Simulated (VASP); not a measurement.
# Ir8O15 in VASP: single point with PBE

Aim: the single point of Ir8O15 with PBE.

Everything below comes from runs of VASP 6.6.1. Logs are shortened: lines on timing, memory, paths and dates and some standing lists are left out, and cuts for length are marked.

## 1. The cell of the first run

The typed cell holds 23 atoms: a = 6.312 Å, b = 6.400 Å, c = 6.354 Å, α = 90.00°, β = 90.00°, γ = 90.00°.

## 2. Single point, PBE (atoms taken out)

INCAR

```
ALGO = Normal
EDIFF = 1E-6
ENCUT = 600
GGA = PE
GGA_COMPAT = F
ISIF = 2
ISMEAR = 0
KPAR = 4
LASPH = T
LCHARG = T
LREAL = F
LVHAR = T
LWAVE = F
NBANDS = 98
NELM = 120
PREC = Accurate
SIGMA = 0.1
```

KPOINTS

```
k-points
0
Gamma
  5 5 5
```

POSCAR

```
Ir8O15
1.0
   -0.0000050000     -0.0000040000      6.3119860000
    4.5254440000      4.5253440000     -0.0000060000
   -4.4927790000      4.4926650000      0.0000010000
Ir O
8 15
Direct
    0.9998766350      0.0001061541      0.9997214341
    0.4992377833      0.0001061876      0.9997233811
    0.0107641469      0.5001057045      0.5085101493
    0.4883531121      0.5001056673      0.5085158830
    0.2495556238      0.5001051903      0.9673806112
    0.7495563089      0.5001058453      0.0021902017
    0.2495572140      0.0001068728      0.5010891106
    0.7495573676      0.0001057910      0.5013518663
    0.0007676852      0.3080755800      0.9921247520
    0.4983445789      0.3080763516      0.9921232556
    0.0023484631      0.8068059020      0.5050665050
    0.4967657709      0.8068057633      0.5050689164
    0.2495622877      0.5001274133      0.3132397922
    0.7495522038      0.5001434265      0.3120964284
    0.2495584488      0.0001379563      0.8078915264
    0.7495568127      0.0001365357      0.8090046967
    0.0007707433      0.6921394667      0.9921079331
    0.4983429570      0.6921387294      0.9921065841
    0.0023445432      0.1934052830      0.5050157460
    0.4967711274      0.1934054619      0.5050180380
    0.7495585919      0.5000673915      0.6951806631
    0.2495564077      0.0000750703      0.1919277503
    0.7495579250      0.0000770667      0.1927982335
```

Potentials or basis: VASP PAW PBE potentials, release 64 (Ir, O).

Started as:

```
$ cat potpaw_PBE.64/Ir/POTCAR potpaw_PBE.64/O/POTCAR > POTCAR
$ mpirun -np 4 vasp_std > vasp.out
```

OUTCAR:

```text
EDIFF = 1E-6
   ENCUT = 600
   GGA = PE
   ISIF = 2
   ISMEAR = 0
   LASPH = T
   LREAL = F
   NELM = 120
   PREC = Accurate

 ion  position               nearest neighbor table
   1  1.000  0.000  1.000-  17 1.97   9 1.97  16 1.99  15 1.99  22 1.99  23 2.00   2 3.15   2 3.16

   2  0.499  0.000  1.000-  18 1.97  10 1.97  16 1.99  15 1.99  22 1.99  23 2.00   1 3.15   1 3.16

   3  0.011  0.500  0.509-  13 1.95  11 1.96  19 1.96  21 2.03  14 2.07   4 3.01   5 3.28   4 3.30

   4  0.488  0.500  0.509-  13 1.95  12 1.96  20 1.96  21 2.03  14 2.07   3 3.01   5 3.28   3 3.30

   5  0.250  0.500  0.967-  17 2.00  18 2.00   9 2.00  10 2.00  13 2.20   6 3.16   6 3.16   4 3.28
                             3 3.28
   6  0.750  0.500  0.002-  21 1.95  14 1.97  10 2.01   9 2.01  18 2.01  17 2.01   5 3.16   5 3.16

   7  0.250  0.000  0.501-  15 1.95  22 1.96  11 1.99  12 1.99  19 1.99  20 1.99   8 3.16   8 3.16

   8  0.750  0.000  0.501-  16 1.95  23 1.96  20 2.02  19 2.02  12 2.02  11 2.02   7 3.16   7 3.16

   9  0.001  0.308  0.992-   1 1.97   5 2.00   6 2.01
  10  0.498  0.308  0.992-   2 1.97   5 2.00   6 2.01
  11  0.002  0.807  0.505-   3 1.96   7 1.99   8 2.02
  12  0.497  0.807  0.505-   4 1.96   7 1.99   8 2.02
  13  0.250  0.500  0.313-   4 1.95   3 1.95   5 2.20
  14  0.750  0.500  0.312-   6 1.97   4 2.07   3 2.07
  15  0.250  0.000  0.808-   7 1.95   2 1.99   1 1.99
  16  0.750  0.000  0.809-   8 1.95   1 1.99   2 1.99
  17  0.001  0.692  0.992-   1 1.97   5 2.00   6 2.01
  18  0.498  0.692  0.992-   2 1.97   5 2.00   6 2.01
  19  0.002  0.193  0.505-   3 1.96   7 1.99   8 2.02
  20  0.497  0.193  0.505-   4 1.96   7 1.99   8 2.02
  21  0.750  0.500  0.695-   6 1.95   4 2.03   3 2.03
  22  0.250  0.000  0.192-   7 1.96   2 1.99   1 1.99
  23  0.750  0.000  0.193-   8 1.96   1 2.00   2 2.00

  LATTYP: Found a simple monoclinic cell.
 ALAT       =     6.3536683849
 B/A-ratio  =     0.9934396348
 C/A-ratio  =     1.0072722060
 COS(beta)  =    -0.0000237359

  Lattice vectors:

 A1 = (  -4.4927790000,   4.4926650000,   0.0000010000)
 A2 = (  -0.0000050000,  -0.0000040000,   6.3119860000)
 A3 = (   4.5254440000,   4.5253440000,  -0.0000060000)

Analysis of symmetry for initial positions (statically):
=====================================================================
 Subroutine PRICEL returns:
 Original cell was already a primitive cell.

 Routine SETGRP: Setting up the symmetry group for a
 simple monoclinic supercell.

 Subroutine GETGRP returns: Found  1 space group operations
 (whereof  1 operations were pure point group operations)
 out of a pool of  4 trial point group operations.

The static configuration has the point symmetry C_1 .

Analysis of symmetry for dynamics (positions and initial velocities):
=====================================================================
 Subroutine PRICEL returns:
 Original cell was already a primitive cell.

 Routine SETGRP: Setting up the symmetry group for a
 simple monoclinic supercell.

 Subroutine GETGRP returns: Found  1 space group operations
 (whereof  1 operations were pure point group operations)
 out of a pool of  4 trial point group operations.

The dynamic configuration has the point symmetry C_1 .

 Subroutine INISYM returns: Found  1 space group operations
 (whereof  1 operations are pure point group operations),
 and found     1 'primitive' translations

----------------------------------------------------------------------------------------

                                     Primitive cell

  volume of cell :     256.6622

  direct lattice vectors                    reciprocal lattice vectors
    -0.000005000 -0.000004000  6.311986000     0.000000123  0.000000087  0.158428742
     4.525444000  4.525344000 -0.000006000     0.110486215  0.110489019  0.000000158
    -4.492779000  4.492665000  0.000001000    -0.111289876  0.111292336 -0.000000018

  length of vectors
     6.311986000  6.399873570  6.353668385     0.158428742  0.156253087  0.157389391

  position of ions in fractional coordinates (direct lattice)
     0.999876635  0.000106154  0.999721434
     0.499237783  0.000106188  0.999723381
     0.010764147  0.500105705  0.508510149
     0.488353112  0.500105667  0.508515883
     0.249555624  0.500105190  0.967380611
     0.749556309  0.500105845  0.002190202
[... 15 lines left out ...]
     0.249556408  0.000075070  0.191927750
     0.749557925  0.000077067  0.192798233

  ion indices of the primitive-cell ions
   primitive index   ion index
                 1           1
                 2           2
                 3           3
                 4           4
                 5           5
                 6           6
[... 15 lines left out ...]
                22          22
                23          23

----------------------------------------------------------------------------------------

 KPOINTS: k-points

Automatic generation of k-mesh.
 Grid dimensions read from file:
 generate k-points for:    5    5    5

 Generating k-lattice:

  Cartesian coordinates                     Fractional coordinates (reciprocal lattice)
     0.000000025  0.000000017  0.031685748     0.200000000  0.000000000 -0.000000000
     0.022097243  0.022097804  0.000000032     0.000000000  0.200000000  0.000000000
    -0.022257975  0.022258467 -0.000000004     0.000000000 -0.000000000  0.200000000

  Length of vectors
     0.031685748  0.031250617  0.031477878

  Shift w.r.t. Gamma in fractional coordinates (k-lattice)
     0.000000000  0.000000000  0.000000000

 Subroutine IBZKPT returns following result:
 ===========================================

 Found     63 irreducible k-points:

 Following reciprocal coordinates:
            Coordinates               Weight
  0.000000  0.000000  0.000000      1.000000
  0.200000  0.000000 -0.000000      2.000000
  0.400000  0.000000 -0.000000      2.000000
 -0.000000  0.200000 -0.000000      2.000000
  0.200000  0.200000 -0.000000      2.000000
  0.200000 -0.200000  0.000000      2.000000
[... 16 lines left out ...]
  0.400000 -0.200000 -0.200000      2.000000
  0.000000  0.400000  0.200000      2.000000
 [... further k-points ...]
   k-points           NKPTS =     63   k-points in BZ     NKDIM =     63   number of bands    NBANDS=     98
   number of dos      NEDOS =    301   number of ions     NIONS =     23
   total plane-waves  NPLWV = 145800
   dimension x,y,z NGX =    50 NGY =   54 NGZ =   54
   dimension x,y,z NGXF=   100 NGYF=  108 NGZF=  108
   ions per type =               8  15
   NGX,Y,Z   is equivalent  to a cutoff of  13.17, 14.03, 14.13 a.u.
   NGXF,Y,Z  is equivalent  to a cutoff of  26.34, 28.05, 28.26 a.u.
 SYSTEM =  unknown system
   PREC   = accura    normal or accurate (medium, high low for compatibility)
   ISTART =      0    job   : 0-new  1-cont  2-samecut
   ICHARG =      2    charge: 1-file 2-atom 10-const
   ISPIN  =      1    spin polarized calculation?
   LNONCOLLINEAR =      F non collinear calculations
   LSORBIT =      F    spin-orbit coupling
   LASPH  =      T    aspherical Exc in radial PAW
   ENCUT  =  600.0 eV  44.10 Ry    6.64 a.u.  12.61 12.78 12.69*2*pi/ulx,y,z
   NELM   =    120;   NELMIN=  2; NELMDL= -5     # of ELM steps
   EDIFF  = 0.1E-05   stopping-criterion for ELM
   LREAL  =      F    real-space projection
   EDIFFG = 0.1E-04   stopping-criterion for IOM
   NSW    =      0    number of steps for IOM
   IBRION =     -1    ionic relax: 0-MD 1-quasi-New 2-CG
   NFREE  =      0    steps in history (QN), initial steepest desc. (CG)
   ISIF   =      2    stress and relaxation
   ISYM   =      2    0-nonsym 1-usesym 2-fastsym
   POTIM  = 0.5000    time-step for ionic-motion
   TEBEG  =    0.0;   TEEND  =   0.0 temperature during run
   PSTRESS=    0.0 pullay stress
   NELECT =     162.0000    total number of electrons
   NUPDOWN=      -1.0000    fix difference up-down
   EMIN   =  10.00;   EMAX   =-10.00  energy-range for DOS
   EFERMI =   0.00;   METHOD = LEGACY
   ISMEAR =     0;   SIGMA  =   0.10  broadening in eV -4-tet -1-fermi 0-gaus
   EFERMI_NEDOS =   21; number of points for ismear=-14 and -15
   IALGO  =     38    algorithm
   IMIX   =      4    mixing-type and parameters
     AMIX     =   0.40;   BMIX     =  1.00
     AMIX_MAG =   1.60;   BMIX_MAG =  1.00
  volume/ion in A,a.u.               =      11.16        75.31
  Fermi-wavevector in a.u.,A,eV,Ry     =   1.404298  2.653738 26.831396  1.972052
  Thomas-Fermi vector in A             =   2.526873
   LORBIT       =      0    0 simple, 1 ext, 2 COOP (PROOUT), +10 PAW based schemes
   GGA     = PE    functional components
   LHFCALC =     F    Hartree Fock is set to
   AEXX    =    0.0000 exact exchange contribution
   IVDW    =     0    specifies the selected vdW correction
   LEPSILON=     F    determine dielectric tensor
   LRPA    =     F    only Hartree local field effects (RPA)
 non-spin polarized calculation
 Gauss-broadening in eV      SIGMA  =   0.10
  energy-cutoff  :      600.00
  volume of cell :      256.66
 maximum number of plane-waves:      8606
   NGX = 25   NGY = 25   NGZ = 25

 number of electron     162.0000017 magnetization

 Free energy of the ion-electron system (eV)
  ---------------------------------------------------
  ext. energy  EPLUGINS =         0.00000000
  ---------------------------------------------------
  free energy    TOTEN  =      -160.85281899 eV

  energy without entropy =     -160.78299898  energy(sigma->0) =     -160.81790899

 E-fermi :   5.8311     XC(G=0): -11.8553

 val. band max:        5.8279618056   @ k =   0.2000   0.4000  -0.4000
 cond. band min:       5.8313162950   @ k =   0.4000   0.0000   0.4000
 fundamental gap:      0.0033544894
 Fermi energy:         5.8311493786

 k-point     1 :       0.0000    0.0000    0.0000
  band No.  band energies     occupation
      1     -15.2534      2.00000
      2     -14.5934      2.00000
      3     -14.4857      2.00000
      4     -13.9931      2.00000
      5     -13.9443      2.00000
      6     -13.9209      2.00000
[... 85 lines left out ...]
     92       8.3354      0.00000
     93       8.5316      0.00000

 k-point     2 :       0.2000    0.0000   -0.0000
  band No.  band energies     occupation
      1     -15.1636      2.00000
      2     -14.5209      2.00000
      3     -14.4242      2.00000
      4     -14.2049      2.00000
      5     -13.9247      2.00000
      6     -13.8660      2.00000
[... 2101 lines left out ...]
     92       8.6257      0.00000
     93       8.6833      0.00000

 k-point    24 :       0.0000    0.4000    0.2000
  band No.  band energies     occupation
      1     -14.9697      2.00000
      2     -14.5338      2.00000
      3     -14.3172      2.00000
      4     -14.0590      2.00000
      5     -14.0309      2.00000
      6     -14.0254      2.00000
[... 85 lines left out ...]
     92       8.8177      0.00000
     93       9.3755      0.00000

 [... further k-points ...]

 [bands above 93 left out]

------------------------ aborting loop because EDIFF is reached ----------------------------------------

  FORCE on cell =-STRESS in cart. coord.  units (eV):
  Direction    XX          YY          ZZ          XY          YZ          ZX
  --------------------------------------------------------------------------------------
  -------------------------------------------------------------------------------------
  Total        3.1411250      3.1494741      3.8384200      0.5720175      0.0003550      0.0000103
  in kB       19.6080241     19.6601423     23.9607887      3.5707376      0.0022158      0.0000641
  external PRESSURE =      21.0763184 kB  Pullay stress =       0.0000000 kB

 VOLUME and BASIS-vectors are now :
 -----------------------------------------------------------------------------
  energy-cutoff  :      600.00
  volume of cell :      256.66
      direct lattice vectors                 reciprocal lattice vectors
    -0.000005000 -0.000004000  6.311986000     0.000000123  0.000000087  0.158428742
     4.525444000  4.525344000 -0.000006000     0.110486215  0.110489019  0.000000158
    -4.492779000  4.492665000  0.000001000    -0.111289876  0.111292336 -0.000000018

 POSITION                                       TOTAL-FORCE (eV/Angst)
 -----------------------------------------------------------------------------------
     -4.49105      4.49189      6.31121         0.000597     -0.000382     -0.008699
     -4.49106      4.49190      3.15118         0.000829     -0.000614      0.008703
     -0.02142      4.54772      0.06794        -0.067927      0.067506     -0.066411
     -0.02145      4.54774      3.08248        -0.067671      0.067262      0.066089
     -2.08303      6.60926      1.57519         0.027118     -0.026671      0.000396
      2.25336      2.27299      4.73119        -0.003115      0.003224     -0.000173
[... 15 lines left out ...]
     -0.86195      0.86261      1.57520         0.026520     -0.025523      0.000090
     -0.86585      0.86652      4.73120         0.048969     -0.048291     -0.000104
 -----------------------------------------------------------------------------------
    total drift:                               -0.000291      0.000180      0.000284

  FREE ENERGIE OF THE ION-ELECTRON SYSTEM (eV)
  ---------------------------------------------------
  free  energy   TOTEN  =      -160.8528189891 eV

  energy  without entropy=     -160.7829989838  energy(sigma->0) =     -160.81790899
```

Run time: 12 min. Hardware: 4 MPI ranks of AMD EPYC 9755, shared host; peak memory 1.3 GiB.

Results:

```
Free energy            : -160.8528 eV
Pressure               : 2.1 GPa
Largest force          : 0.168 eV/Å
Band gap on the k mesh : zero (bands 81 and 82 overlap by 0.37 eV)
```

Forces on the atoms (eV/Å):
```
Ir   0.001  0.000 -0.009
Ir   0.001 -0.001  0.009
Ir  -0.068  0.068 -0.066
Ir  -0.068  0.067  0.066
Ir   0.027 -0.027  0.000
Ir  -0.003  0.003  0.000
Ir   0.022 -0.022  0.000
Ir  -0.031  0.030  0.000
O    0.022  0.023 -0.001
O    0.022  0.023  0.001
O    0.030  0.031 -0.030
O    0.030  0.031  0.030
O    0.118 -0.119 -0.001
O   -0.061  0.060  0.000
O   -0.041  0.041  0.000
O   -0.019  0.018  0.000
O   -0.023 -0.023 -0.001
O   -0.023 -0.023  0.001
O   -0.031 -0.029 -0.030
O   -0.031 -0.029  0.029
O    0.051 -0.049  0.000
O    0.027 -0.026  0.000
O    0.049 -0.048  0.000
```

Caveat: the cell differs from its parent crystal (atoms taken out); spin-orbit coupling is left out, which moves the levels of the heavy elements.
